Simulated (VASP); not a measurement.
# La3BO6 (Fm-3m) in VASP: single point with PBE

Aim: the single point of La3BO6 with PBE.

Program: VASP 6.6.1. These are calculated values, not measurements. Logs are shortened: lines on timing, memory, paths and dates and some standing lists are left out, and cuts for length are marked.

## Step 1: The cell of the first run

It takes space group Fm-3m (No. 225, cubic). Conventional cell: a = 8.034 Å, b = 8.034 Å, c = 8.034 Å, α = 90.00°, β = 90.00°, γ = 90.00°. Within 3.8 Å of La (site symmetry -43m) lie 12 O at 2.87 Å and 4 La at 3.48 Å and 4 B at 3.48 Å. Within 3.2 Å of La (site symmetry m-3m) lie 6 O at 2.41 Å. B (site symmetry m-3m) has 6 O at 1.61 Å within 2.1 Å. Within 2.1 Å of O (site symmetry 4mm) lie 1 B at 1.61 Å.

## Step 2: Single point, PBE

INCAR reads:

```
ALGO = Normal
EDIFF = 1E-6
ENCUT = 520
GGA = PE
ISIF = 2
ISMEAR = 0
LASPH = True
LCHARG = True
LELF = True
LREAL = False
LVHAR = True
LWAVE = False
NBANDS = 47
NELM = 80
PREC = Accurate
SIGMA = 0.1
```

KPOINTS reads:

```
k-points
0
Gamma
  4 4 4
```

POSCAR reads:

```
La3BO6
1.0
    0.0000000000      4.0170258100      4.0170258100
    4.0170258100      0.0000000000      4.0170258100
    4.0170258100      4.0170258100      0.0000000000
La B O
3 1 6
Direct
    0.2500000000      0.2500000000      0.2500000000
    0.7500000000      0.7500000000      0.7500000000
    0.5000000000      0.5000000000      0.5000000000
    0.0000000000      0.0000000000      0.0000000000
    0.8000013800      0.1999986200      0.1999986200
    0.1999986200      0.8000013800      0.8000013800
    0.1999986200      0.8000013800      0.1999986200
    0.8000013800      0.1999986200      0.8000013800
    0.1999986200      0.1999986200      0.8000013800
    0.8000013800      0.8000013800      0.1999986200
```

Potentials or basis: VASP PAW PBE potentials, release 64 (La, B, O).

Command:

```bash
> cat potpaw_PBE.64/La/POTCAR potpaw_PBE.64/B/POTCAR potpaw_PBE.64/O/POTCAR > POTCAR
> mpirun -np 1 vasp_std > vasp.out
```

OUTCAR:

```text
EDIFF = 1E-6
   ENCUT = 520
   GGA = PE
   ISIF = 2
   ISMEAR = 0
   LASPH = True
   LREAL = False
   NELM = 80
   PREC = Accurate

 ion  position               nearest neighbor table
   1  0.250  0.250  0.250-   3 3.48   3 3.48   3 3.48   3 3.48
   2  0.750  0.750  0.750-   3 3.48   3 3.48   3 3.48   3 3.48
   3  0.500  0.500  0.500-   5 2.41   6 2.41   7 2.41   8 2.41   9 2.41  10 2.41   1 3.48   1 3.48
                             1 3.48   2 3.48   1 3.48   2 3.48   2 3.48   2 3.48
   4  0.000  0.000  0.000-   5 1.61   6 1.61   7 1.61   8 1.61   9 1.61  10 1.61
   5  0.800  0.200  0.200-   4 1.61   3 2.41
   6  0.200  0.800  0.800-   4 1.61   3 2.41
   7  0.200  0.800  0.200-   4 1.61   3 2.41
   8  0.800  0.200  0.800-   4 1.61   3 2.41
   9  0.200  0.200  0.800-   4 1.61   3 2.41
  10  0.800  0.800  0.200-   4 1.61   3 2.41

  LATTYP: Found a face centered cubic cell.
 ALAT       =     8.0340516200

  Lattice vectors:

 A1 = (   0.0000000000,   4.0170258100,   4.0170258100)
 A2 = (   4.0170258100,   0.0000000000,   4.0170258100)
 A3 = (   4.0170258100,   4.0170258100,   0.0000000000)

Analysis of symmetry for initial positions (statically):
=====================================================================
 Subroutine PRICEL returns:
 Original cell was already a primitive cell.

 Routine SETGRP: Setting up the symmetry group for a
 face centered cubic supercell.

 Subroutine GETGRP returns: Found 48 space group operations
 (whereof 48 operations were pure point group operations)
 out of a pool of 48 trial point group operations.

The static configuration has the point symmetry O_h .

Analysis of symmetry for dynamics (positions and initial velocities):
=====================================================================
 Subroutine PRICEL returns:
 Original cell was already a primitive cell.

 Routine SETGRP: Setting up the symmetry group for a
 face centered cubic supercell.

 Subroutine GETGRP returns: Found 48 space group operations
 (whereof 48 operations were pure point group operations)
 out of a pool of 48 trial point group operations.

The dynamic configuration has the point symmetry O_h .

 Subroutine INISYM returns: Found 48 space group operations
 (whereof 48 operations are pure point group operations),
 and found     1 'primitive' translations

----------------------------------------------------------------------------------------

                                     Primitive cell

  volume of cell :     129.6414

  direct lattice vectors                    reciprocal lattice vectors
     0.000000000  4.017025810  4.017025810    -0.124470199  0.124470199  0.124470199
     4.017025810  0.000000000  4.017025810     0.124470199 -0.124470199  0.124470199
     4.017025810  4.017025810  0.000000000     0.124470199  0.124470199 -0.124470199

  length of vectors
     5.680932381  5.680932381  5.680932381     0.215588708  0.215588708  0.215588708

  position of ions in fractional coordinates (direct lattice)
     0.250000000  0.250000000  0.250000000
     0.750000000  0.750000000  0.750000000
     0.500000000  0.500000000  0.500000000
     0.000000000  0.000000000  0.000000000
     0.800001380  0.199998620  0.199998620
     0.199998620  0.800001380  0.800001380
     0.199998620  0.800001380  0.199998620
     0.800001380  0.199998620  0.800001380
     0.199998620  0.199998620  0.800001380
     0.800001380  0.800001380  0.199998620

  ion indices of the primitive-cell ions
   primitive index   ion index
                 1           1
                 2           2
                 3           3
                 4           4
                 5           5
                 6           6
                 7           7
                 8           8
                 9           9
                10          10

----------------------------------------------------------------------------------------

 KPOINTS: k-points

Automatic generation of k-mesh.
 Grid dimensions read from file:
 generate k-points for:    4    4    4

 Generating k-lattice:

  Cartesian coordinates                     Fractional coordinates (reciprocal lattice)
    -0.031117550  0.031117550  0.031117550     0.250000000  0.000000000  0.000000000
     0.031117550 -0.031117550  0.031117550     0.000000000  0.250000000  0.000000000
     0.031117550  0.031117550 -0.031117550     0.000000000  0.000000000  0.250000000

  Length of vectors
     0.053897177  0.053897177  0.053897177

  Shift w.r.t. Gamma in fractional coordinates (k-lattice)
     0.000000000  0.000000000  0.000000000

 Subroutine IBZKPT returns following result:
 ===========================================

 Found      8 irreducible k-points:

 Following reciprocal coordinates:
            Coordinates               Weight
  0.000000  0.000000  0.000000      1.000000
  0.250000  0.000000  0.000000      8.000000
  0.500000  0.000000  0.000000      4.000000
  0.250000  0.250000  0.000000      6.000000
  0.500000  0.250000  0.000000     24.000000
 -0.250000  0.250000  0.000000     12.000000
  0.500000  0.500000  0.000000      3.000000
 -0.250000  0.500000  0.250000      6.000000
   k-points           NKPTS =      8   k-points in BZ     NKDIM =      8   number of bands    NBANDS=     47
   number of dos      NEDOS =    301   number of ions     NIONS =     10
   total plane-waves  NPLWV =  74088
   dimension x,y,z NGX =    42 NGY =   42 NGZ =   42
   dimension x,y,z NGXF=    84 NGYF=   84 NGZF=   84
   ions per type =               3   1   6
   NGX,Y,Z   is equivalent  to a cutoff of  12.29, 12.29, 12.29 a.u.
   NGXF,Y,Z  is equivalent  to a cutoff of  24.58, 24.58, 24.58 a.u.
 SYSTEM =  unknown system
   PREC   = accura    normal or accurate (medium, high low for compatibility)
   ISTART =      0    job   : 0-new  1-cont  2-samecut
   ICHARG =      2    charge: 1-file 2-atom 10-const
   ISPIN  =      1    spin polarized calculation?
   LNONCOLLINEAR =      F non collinear calculations
   LSORBIT =      F    spin-orbit coupling
   LASPH  =      T    aspherical Exc in radial PAW
   ENCUT  =  520.0 eV  38.22 Ry    6.18 a.u.  10.56 10.56 10.56*2*pi/ulx,y,z
   NELM   =     80;   NELMIN=  2; NELMDL= -5     # of ELM steps
   EDIFF  = 0.1E-05   stopping-criterion for ELM
   LREAL  =      F    real-space projection
   EDIFFG = 0.1E-04   stopping-criterion for IOM
   NSW    =      0    number of steps for IOM
   IBRION =     -1    ionic relax: 0-MD 1-quasi-New 2-CG
   NFREE  =      0    steps in history (QN), initial steepest desc. (CG)
   ISIF   =      2    stress and relaxation
   ISYM   =      2    0-nonsym 1-usesym 2-fastsym
   POTIM  = 0.5000    time-step for ionic-motion
   TEBEG  =    0.0;   TEEND  =   0.0 temperature during run
   PSTRESS=    0.0 pullay stress
   NELECT =      72.0000    total number of electrons
   NUPDOWN=      -1.0000    fix difference up-down
   EMIN   =  10.00;   EMAX   =-10.00  energy-range for DOS
   EFERMI =   0.00;   METHOD = LEGACY
   ISMEAR =     0;   SIGMA  =   0.10  broadening in eV -4-tet -1-fermi 0-gaus
   EFERMI_NEDOS =   21; number of points for ismear=-14 and -15
   IALGO  =     38    algorithm
   IMIX   =      4    mixing-type and parameters
     AMIX     =   0.40;   BMIX     =  1.00
     AMIX_MAG =   1.60;   BMIX_MAG =  1.00
  volume/ion in A,a.u.               =      12.96        87.49
  Fermi-wavevector in a.u.,A,eV,Ry     =   1.345667  2.542943 24.637710  1.810821
  Thomas-Fermi vector in A             =   2.473562
   LORBIT       =      0    0 simple, 1 ext, 2 COOP (PROOUT), +10 PAW based schemes
   GGA     = PE    functional components
   LHFCALC =     F    Hartree Fock is set to
   AEXX    =    0.0000 exact exchange contribution
   IVDW    =     0    specifies the selected vdW correction
   LEPSILON=     F    determine dielectric tensor
   LRPA    =     F    only Hartree local field effects (RPA)
 non-spin polarized calculation
 Gauss-broadening in eV      SIGMA  =   0.10
  energy-cutoff  :      520.00
  volume of cell :      129.64
 maximum number of plane-waves:      3511
   NGX = 21   NGY = 21   NGZ = 21

 number of electron      72.0000010 magnetization

 Free energy of the ion-electron system (eV)
  ---------------------------------------------------
  ext. energy  EPLUGINS =         0.00000000
  ---------------------------------------------------
  free energy    TOTEN  =       -74.86490083 eV

  energy without entropy =      -74.86490083  energy(sigma->0) =      -74.86490083

 E-fermi :   8.4151     XC(G=0): -11.2428

 val. band max:        7.9409549579   @ k =   0.0000   0.0000   0.0000
 cond. band min:      10.1302272870   @ k =   0.0000   0.0000   0.0000
 fundamental gap:      2.1892723291
 Fermi energy:         8.4151212584

 k-point     1 :       0.0000    0.0000    0.0000
  band No.  band energies     occupation
      1     -24.2070      2.00000
      2     -24.0788      2.00000
      3     -22.5189      2.00000
      4     -11.4683      2.00000
      5      -9.8601      2.00000
      6      -9.8601      2.00000
[... 39 lines left out ...]
     46      10.8193      0.00000
     47      10.8894      0.00000

 k-point     2 :       0.2500    0.0000    0.0000
  band No.  band energies     occupation
      1     -24.1813      2.00000
      2     -24.0924      2.00000
      3     -22.5329      2.00000
      4     -11.6875      2.00000
      5      -9.8108      2.00000
      6      -9.7899      2.00000
[... 39 lines left out ...]
     46      10.8115      0.00000
     47      10.8818      0.00000

 k-point     3 :       0.5000    0.0000    0.0000
  band No.  band energies     occupation
      1     -24.1338      2.00000
      2     -24.1274      2.00000
      3     -22.5472      2.00000
      4     -11.8891      2.00000
      5      -9.6656      2.00000
      6      -9.6196      2.00000
[... 239 lines left out ...]
     46      10.7955      0.00000
     47      10.8282      0.00000

 k-point     8 :      -0.2500    0.5000    0.2500
  band No.  band energies     occupation
      1     -24.1260      2.00000
      2     -24.1260      2.00000
      3     -22.5573      2.00000
      4     -11.8740      2.00000
      5     -10.1049      2.00000
      6     -10.1049      2.00000
[... 39 lines left out ...]
     46      10.8030      0.00000
     47      10.8373      0.00000

------------------------ aborting loop because EDIFF is reached ----------------------------------------

  FORCE on cell =-STRESS in cart. coord.  units (eV):
  Direction    XX          YY          ZZ          XY          YZ          ZX
  --------------------------------------------------------------------------------------
  -------------------------------------------------------------------------------------
  Total        0.8717655      0.8717655      0.8717655      0.0000000     -0.0000000     -0.0000000
  in kB       10.7737381     10.7737381     10.7737381      0.0000000     -0.0000000     -0.0000000
  external PRESSURE =      10.7737381 kB  Pullay stress =       0.0000000 kB

 VOLUME and BASIS-vectors are now :
 -----------------------------------------------------------------------------
  energy-cutoff  :      520.00
  volume of cell :      129.64
      direct lattice vectors                 reciprocal lattice vectors
     0.000000000  4.017025810  4.017025810    -0.124470199  0.124470199  0.124470199
     4.017025810  0.000000000  4.017025810     0.124470199 -0.124470199  0.124470199
     4.017025810  4.017025810  0.000000000     0.124470199  0.124470199 -0.124470199

 POSITION                                       TOTAL-FORCE (eV/Angst)
 -----------------------------------------------------------------------------------
      2.00851      2.00851      2.00851        -0.000000     -0.000000      0.000000
      6.02554      6.02554      6.02554        -0.000000     -0.000000      0.000000
      4.01703      4.01703      4.01703        -0.000000     -0.000000      0.000000
      0.00000      0.00000      0.00000        -0.000000     -0.000000      0.000000
      1.60680      4.01703      4.01703         4.289541     -0.000000      0.000000
      6.42725      4.01703      4.01703        -4.289541     -0.000000      0.000000
      4.01703      1.60680      4.01703        -0.000000      4.289541      0.000000
      4.01703      6.42725      4.01703        -0.000000     -4.289541      0.000000
      4.01703      4.01703      1.60680        -0.000000     -0.000000      4.289541
      4.01703      4.01703      6.42725        -0.000000     -0.000000     -4.289541
 -----------------------------------------------------------------------------------
    total drift:                                0.000000      0.000000      0.000000

  FREE ENERGIE OF THE ION-ELECTRON SYSTEM (eV)
  ---------------------------------------------------
  free  energy   TOTEN  =       -74.8649008297 eV

  energy  without entropy=      -74.8649008297  energy(sigma->0) =      -74.86490083
```

Wall time 56 s (1 thread of Intel Xeon 6975P-C (Granite Rapids), shared host); peak memory 0.27 GiB.

What came out:

```yaml
Free_energy: -74.8649 eV
Pressure: 1.1 GPa
Largest_force: 4.290 eV/Å
Band_gap_on_the_k_mesh: 2.19 eV, direct
```

Forces in eV/Å, atoms in the order of the input:
```
La   0.000  0.000  0.000
La   0.000  0.000  0.000
La   0.000  0.000  0.000
B    0.000  0.000  0.000
O    4.290  0.000  0.000
O   -4.290  0.000  0.000
O    0.000  4.290  0.000
O    0.000 -4.290  0.000
O    0.000  0.000  4.290
O    0.000  0.000 -4.290
```

Caveat: spin-orbit coupling is left out, which moves the levels of the heavy elements; forces of over 1 eV/Å act on the atoms, so gaps and moduli don't describe the material at rest. A hybrid or GW would open this gap; PBE tends to underestimate it.
